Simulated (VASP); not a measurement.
# YSiRh3 (Pm-3m) in VASP: single point with r2SCAN

Aim: the single point of YSiRh3 with r2SCAN.

Program: VASP 6.6.1. These are calculated values, not measurements. Logs are shortened: lines on timing, memory, paths and dates and some standing lists are left out, and cuts for length are marked.

## (1) The cell of the first run

The structure is cubic, space group Pm-3m (No. 221). The conventional cell has a = 4.296 Å, b = 4.296 Å, c = 4.296 Å, α = 90.00°, β = 90.00°, γ = 90.00°. Within 4.0 Å of Y (site symmetry m-3m) lie 12 Rh at 3.04 Å and 8 Si at 3.72 Å. Within 2.8 Å of Rh (site symmetry 4/mmm) lie 2 Si at 2.15 Å. Within 2.8 Å of Si (site symmetry m-3m) lie 6 Rh at 2.15 Å.

## (2) Single point, r2SCAN

Input file POSCAR:

```
YSiRh3
1.0
    4.2955040000      0.0000000000      0.0000000000
    0.0000000000      4.2955040000      0.0000000000
    0.0000000000      0.0000000000      4.2955040000
Y Rh Si
1 3 1
Direct
    0.0000000000      0.0000000000      0.0000000000
    0.0000000000      0.5000000000      0.5000000000
    0.5000000000      0.0000000000      0.5000000000
    0.5000000000      0.5000000000      0.0000000000
    0.5000000000      0.5000000000      0.5000000000
```

Input file INCAR.step1:

```
PREC     = Accurate       # precision mode
ENCUT    = 550            # plane-wave cutoff, eV
ISMEAR   = -1             # smearing method
SIGMA    = 0.1            # smearing width, eV
LREAL    = F              # projectors in reciprocal space
LASPH    = T              # aspherical terms in the spheres
NELM     = 120            # most SCF steps
NBANDS   = 38             # bands
GGA      = PE             # functional
ALGO     = Normal         # electronic algorithm
EDIFF    = 1E-5           # SCF threshold, eV
LWAVE    = T              # write WAVECAR
LCHARG   = F              # write CHGCAR
GGA_COMPAT= F
```

Input file INCAR.step2:

```
PREC     = Accurate       # precision mode
ENCUT    = 550            # plane-wave cutoff, eV
EDIFF    = 1E-6           # SCF threshold, eV
ISMEAR   = -1             # smearing method
SIGMA    = 0.1            # smearing width, eV
LREAL    = F              # projectors in reciprocal space
LASPH    = T              # aspherical terms in the spheres
NELM     = 120            # most SCF steps
ALGO     = Normal         # electronic algorithm
ISIF     = 2              # what is computed and relaxed
LWAVE    = F              # write WAVECAR
LCHARG   = T              # write CHGCAR
METAGGA  = R2SCAN         # meta-GGA
LMIXTAU  = T            
LELF     = T              # ELF
LVHAR    = T            
NBANDS   = 38             # bands
ISTART   = 1            
GGA_COMPAT= F
```

Input file KPOINTS:

```
Automatic mesh
0
Gamma
  8 8 8
```

Potentials or basis: VASP PAW PBE potentials, release 64 (Y_sv, Rh_pv, Si).

Started as:

```
$ cat potpaw_PBE.64/Y_sv/POTCAR potpaw_PBE.64/Rh_pv/POTCAR potpaw_PBE.64/Si/POTCAR > POTCAR
$ cp INCAR.step1 INCAR
$ mpirun -np 1 vasp_std > vasp.out
$ cp INCAR.step2 INCAR
$ mpirun -np 1 vasp_std > vasp.out
```

OUTCAR:

```text
PREC = Accurate
   ENCUT = 550
   EDIFF = 1E-6
   ISMEAR = -1
   LREAL = F
   LASPH = T
   NELM = 120
   ISIF = 2
   METAGGA = R2SCAN
   ISTART = 1

 ion  position               nearest neighbor table
   1  0.000  0.000  0.000-   2 3.04   3 3.04   4 3.04   2 3.04   3 3.04   2 3.04   4 3.04   2 3.04
                             3 3.04   4 3.04   3 3.04   4 3.04   5 3.72   5 3.72   5 3.72   5 3.72
   2  0.000  0.500  0.500-   5 2.15   5 2.15   4 3.04   1 3.04   1 3.04   4 3.04   1 3.04   3 3.04
                             1 3.04   3 3.04   4 3.04   3 3.04   4 3.04   3 3.04
   3  0.500  0.000  0.500-   5 2.15   5 2.15   4 3.04   1 3.04   1 3.04   4 3.04   2 3.04   4 3.04
                             2 3.04   4 3.04   1 3.04   2 3.04   1 3.04   2 3.04
   4  0.500  0.500  0.000-   5 2.15   5 2.15   3 3.04   1 3.04   2 3.04   3 3.04   2 3.04   1 3.04
                             3 3.04   3 3.04   1 3.04   2 3.04   2 3.04   1 3.04
   5  0.500  0.500  0.500-   2 2.15   3 2.15   4 2.15   4 2.15   3 2.15   2 2.15   1 3.72   1 3.72
                             1 3.72   1 3.72   1 3.72   1 3.72   1 3.72   1 3.72

  LATTYP: Found a simple cubic cell.
 ALAT       =     4.2955040000

  Lattice vectors:

 A1 = (   4.2955040000,   0.0000000000,   0.0000000000)
 A2 = (   0.0000000000,   4.2955040000,   0.0000000000)
 A3 = (   0.0000000000,   0.0000000000,   4.2955040000)

Analysis of symmetry for initial positions (statically):
=====================================================================
 Subroutine PRICEL returns:
 Original cell was already a primitive cell.

 Routine SETGRP: Setting up the symmetry group for a
 simple cubic supercell.

 Subroutine GETGRP returns: Found 48 space group operations
 (whereof 48 operations were pure point group operations)
 out of a pool of 48 trial point group operations.

The static configuration has the point symmetry O_h .

Analysis of symmetry for dynamics (positions and initial velocities):
=====================================================================
 Subroutine PRICEL returns:
 Original cell was already a primitive cell.

 Routine SETGRP: Setting up the symmetry group for a
 simple cubic supercell.

 Subroutine GETGRP returns: Found 48 space group operations
 (whereof 48 operations were pure point group operations)
 out of a pool of 48 trial point group operations.

The dynamic configuration has the point symmetry O_h .

 Subroutine INISYM returns: Found 48 space group operations
 (whereof 48 operations are pure point group operations),
 and found     1 'primitive' translations

----------------------------------------------------------------------------------------

                                     Primitive cell

  volume of cell :      79.2579

  direct lattice vectors                    reciprocal lattice vectors
     4.295504000  0.000000000  0.000000000     0.232801553  0.000000000  0.000000000
     0.000000000  4.295504000  0.000000000     0.000000000  0.232801553  0.000000000
     0.000000000  0.000000000  4.295504000     0.000000000  0.000000000  0.232801553

  length of vectors
     4.295504000  4.295504000  4.295504000     0.232801553  0.232801553  0.232801553

  position of ions in fractional coordinates (direct lattice)
     0.000000000  0.000000000  0.000000000
     0.000000000  0.500000000  0.500000000
     0.500000000  0.000000000  0.500000000
     0.500000000  0.500000000  0.000000000
     0.500000000  0.500000000  0.500000000

  ion indices of the primitive-cell ions
   primitive index   ion index
                 1           1
                 2           2
                 3           3
                 4           4
                 5           5

----------------------------------------------------------------------------------------

 KPOINTS: Automatic mesh

Automatic generation of k-mesh.
 Grid dimensions read from file:
 generate k-points for:    8    8    8

 Generating k-lattice:

  Cartesian coordinates                     Fractional coordinates (reciprocal lattice)
     0.029100194  0.000000000  0.000000000     0.125000000  0.000000000  0.000000000
     0.000000000  0.029100194  0.000000000     0.000000000  0.125000000  0.000000000
     0.000000000  0.000000000  0.029100194     0.000000000  0.000000000  0.125000000

  Length of vectors
     0.029100194  0.029100194  0.029100194

  Shift w.r.t. Gamma in fractional coordinates (k-lattice)
     0.000000000  0.000000000  0.000000000

 Subroutine IBZKPT returns following result:
 ===========================================

 Found     35 irreducible k-points:

 Following reciprocal coordinates:
            Coordinates               Weight
  0.000000  0.000000  0.000000      1.000000
  0.125000  0.000000  0.000000      6.000000
  0.250000  0.000000  0.000000      6.000000
  0.375000  0.000000  0.000000      6.000000
  0.500000  0.000000  0.000000      3.000000
  0.125000  0.125000  0.000000     12.000000
[... 16 lines left out ...]
  0.375000  0.375000  0.125000     24.000000
  0.500000  0.375000  0.125000     24.000000
 [... further k-points ...]
   k-points           NKPTS =     35   k-points in BZ     NKDIM =     35   number of bands    NBANDS=     38
   number of dos      NEDOS =    301   number of ions     NIONS =      5
   total plane-waves  NPLWV =  46656
   dimension x,y,z NGX =    36 NGY =   36 NGZ =   36
   dimension x,y,z NGXF=    72 NGYF=   72 NGZF=   72
   ions per type =               1   3   1
   NGX,Y,Z   is equivalent  to a cutoff of  13.93, 13.93, 13.93 a.u.
   NGXF,Y,Z  is equivalent  to a cutoff of  27.87, 27.87, 27.87 a.u.
 SYSTEM =  unknown system
   PREC   = accura    normal or accurate (medium, high low for compatibility)
   ISTART =      1    job   : 0-new  1-cont  2-samecut
   ICHARG =      0    charge: 1-file 2-atom 10-const
   ISPIN  =      1    spin polarized calculation?
   LNONCOLLINEAR =      F non collinear calculations
   LSORBIT =      F    spin-orbit coupling
   LASPH  =      T    aspherical Exc in radial PAW
   ENCUT  =  550.0 eV  40.42 Ry    6.36 a.u.   8.21  8.21  8.21*2*pi/ulx,y,z
   NELM   =    120;   NELMIN=  2; NELMDL=  0     # of ELM steps
   EDIFF  = 0.1E-05   stopping-criterion for ELM
   LREAL  =      F    real-space projection
   EDIFFG = 0.1E-04   stopping-criterion for IOM
   NSW    =      0    number of steps for IOM
   IBRION =     -1    ionic relax: 0-MD 1-quasi-New 2-CG
   NFREE  =      0    steps in history (QN), initial steepest desc. (CG)
   ISIF   =      2    stress and relaxation
   ISYM   =      2    0-nonsym 1-usesym 2-fastsym
   POTIM  = 0.5000    time-step for ionic-motion
   TEBEG  =    0.0;   TEEND  =   0.0 temperature during run
   PSTRESS=    0.0 pullay stress
   NELECT =      60.0000    total number of electrons
   NUPDOWN=      -1.0000    fix difference up-down
   EMIN   =  10.00;   EMAX   =-10.00  energy-range for DOS
   EFERMI =   0.00;   METHOD = LEGACY
   ISMEAR =    -1;   SIGMA  =   0.10  broadening in eV -4-tet -1-fermi 0-gaus
   EFERMI_NEDOS =   21; number of points for ismear=-14 and -15
   IALGO  =     38    algorithm
   IMIX   =      4    mixing-type and parameters
     AMIX     =   0.40;   BMIX     =  1.00
     AMIX_MAG =   1.60;   BMIX_MAG =  1.00
  volume/ion in A,a.u.               =      15.85       106.97
  Fermi-wavevector in a.u.,A,eV,Ry     =   1.492031  2.819529 30.288690  2.226156
  Thomas-Fermi vector in A             =   2.604611
   LORBIT       =      0    0 simple, 1 ext, 2 COOP (PROOUT), +10 PAW based schemes
   METAGGA = R2SCAN    functional components
   LHFCALC =     F    Hartree Fock is set to
   AEXX    =    0.0000 exact exchange contribution
   IVDW    =     0    specifies the selected vdW correction
   LEPSILON=     F    determine dielectric tensor
   LRPA    =     F    only Hartree local field effects (RPA)
 non-spin polarized calculation
  energy-cutoff  :      550.00
  volume of cell :       79.26
 maximum number of plane-waves:      2360
 NGX is ok and might be reduce to    36

 number of electron      60.0000002 magnetization

 Free energy of the ion-electron system (eV)
  ---------------------------------------------------
  ext. energy  EPLUGINS =         0.00000000
  ---------------------------------------------------
  free energy    TOTEN  =      -104.60155219 eV

  energy without entropy =     -104.59042366  energy(sigma->0) =     -104.59598792

 E-fermi :   9.2068     XC(G=0): -13.3254

 val. band max:        9.0147175471   @ k =   0.0000   0.0000   0.0000
 cond. band min:       9.2723033572   @ k =   0.1250   0.0000   0.0000
 fundamental gap:      0.2575858101
 Fermi energy:         9.2068427371

 k-point     1 :       0.0000    0.0000    0.0000
  band No.  band energies     occupation
      1     -39.1068      2.00000
      2     -39.1068      2.00000
      3     -39.1068      2.00000
      4     -38.3545      2.00000
      5     -38.3545      2.00000
      6     -38.3545      2.00000
[... 30 lines left out ...]
     37      14.4422      0.00000
     38      17.2972      0.00000

 k-point     2 :       0.1250    0.0000    0.0000
  band No.  band energies     occupation
      1     -39.1066      2.00000
      2     -39.1060      2.00000
      3     -39.1060      2.00000
      4     -38.3569      2.00000
      5     -38.3544      2.00000
      6     -38.3544      2.00000
[... 30 lines left out ...]
     37      14.4065      0.00000
     38      16.7414      0.00000

 k-point     3 :       0.2500    0.0000    0.0000
  band No.  band energies     occupation
      1     -39.1059      2.00000
      2     -39.1043      2.00000
      3     -39.1043      2.00000
      4     -38.3626      2.00000
      5     -38.3538      2.00000
      6     -38.3538      2.00000
[... 30 lines left out ...]
     37      14.3269      0.00000
[... 781 lines left out ...]
 k-point    23 :       0.3750    0.3750    0.1250
  band No.  band energies     occupation
      1     -39.1938      2.00000
      2     -39.0807      2.00000
      3     -39.0327      2.00000
      4     -38.4168      2.00000
      5     -38.3780      2.00000
      6     -38.3769      2.00000
[... 30 lines left out ...]
     37      14.3034      0.00000
     38      14.6717      0.00000

 k-point    24 :       0.5000    0.3750    0.1250
  band No.  band energies     occupation
      1     -39.2001      2.00000
      2     -39.0799      2.00000
      3     -39.0269      2.00000
      4     -38.4219      2.00000
      5     -38.3803      2.00000
      6     -38.3774      2.00000
[... 30 lines left out ...]
     37      14.4097      0.00000
     38      14.6697      0.00000

 [... further k-points ...]

------------------------ aborting loop because EDIFF is reached ----------------------------------------

  FORCE on cell =-STRESS in cart. coord.  units (eV):
  Direction    XX          YY          ZZ          XY          YZ          ZX
  --------------------------------------------------------------------------------------
  -------------------------------------------------------------------------------------
  Total        8.7442316      8.7442316      8.7442316      0.0000000      0.0000000     -0.0000000
  in kB      176.7623850    176.7623850    176.7623850      0.0000000      0.0000000     -0.0000000
  external PRESSURE =     176.7623850 kB  Pullay stress =       0.0000000 kB

 VOLUME and BASIS-vectors are now :
 -----------------------------------------------------------------------------
  energy-cutoff  :      550.00
  volume of cell :       79.26
      direct lattice vectors                 reciprocal lattice vectors
     4.295504000  0.000000000  0.000000000     0.232801553  0.000000000  0.000000000
     0.000000000  4.295504000  0.000000000     0.000000000  0.232801553  0.000000000
     0.000000000  0.000000000  4.295504000     0.000000000  0.000000000  0.232801553

 POSITION                                       TOTAL-FORCE (eV/Angst)
 -----------------------------------------------------------------------------------
      0.00000      0.00000      0.00000         0.000000      0.000000      0.000000
      0.00000      2.14775      2.14775         0.000000      0.000000      0.000000
      2.14775      0.00000      2.14775         0.000000      0.000000      0.000000
      2.14775      2.14775      0.00000         0.000000      0.000000      0.000000
      2.14775      2.14775      2.14775         0.000000      0.000000      0.000000
 -----------------------------------------------------------------------------------
    total drift:                                0.000000      0.000000      0.000000

  FREE ENERGIE OF THE ION-ELECTRON SYSTEM (eV)
  ---------------------------------------------------
  free  energy   TOTEN  =      -104.6015521898 eV

  energy  without entropy=     -104.5904236553  energy(sigma->0) =     -104.59598792
```

Wall time 7.3 min (1 thread of Intel Xeon 8481C, shared host); peak memory 0.3 GiB.

Results:

* Free energy: -104.6016 eV
* Pressure: 17.7 GPa
* Band gap on the k mesh: zero (bands 30 and 31 overlap by 0.84 eV)

Caveat: the cell stands under pressure; the PAW data sets were made with another functional, which shifts forces and pressure a little.

The gap in the log of VASP goes by the Fermi energy; the results here count the filled bands.